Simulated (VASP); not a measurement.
Ti: single point with LDA

The system is Ti.

```
Ti
1.0
     2.95000    0.00000    0.00000
    -1.47500    2.55477    0.00000
     0.00000    0.00000    4.68000
Ti
2
Direct
  0.33333 0.66667 0.25000
  0.66667 0.33333 0.75000
```

| Quantity | Value |
| --- | --- |
| Program | VASP 6.6.1 |
| Task | single point |
| Functional | LDA |
| Potentials or basis | VASP PAW LDA potentials, release 64 (Ti_sv) |
| Cutoff | 500 eV |
| k mesh | 9 × 9 × 5 |
| Occupations | gaussian, width 0.05 eV |
| Spin | no spin polarisation |
| Dipole correction | no |
| Further INCAR settings | ALGO = Normal; EDIFF = 1e-06; NBANDS = 19 |

| Quantity | Value |
| --- | --- |
| Pressure | -10.0 GPa |
| Band gap on the k mesh | zero (bands 12 and 13 overlap by 1.02 eV) |

Stress tensor (GPa, compression positive):
```
 -9.79   0.00   0.00
  0.00  -9.79   0.00
  0.00   0.00 -10.43
```

Levels at points of the mesh, in eV from the Fermi level:
```csv
k point,band 8,band 9,band 10,band 11,band 12,band 13,band 14,band 15,band 16,band 17
"(0.00, 0.00, 0.00)",-32.46,-6.14,-2.69,0.69,0.69,0.77,0.79,1.18,1.18,1.51
```

Run time: 32 s on 1 thread of Intel(R) Xeon(R) Processor (Emerald Rapids), with other jobs on the host, peak memory 0.14 GiB.

Caveat: the cell stands under tension.
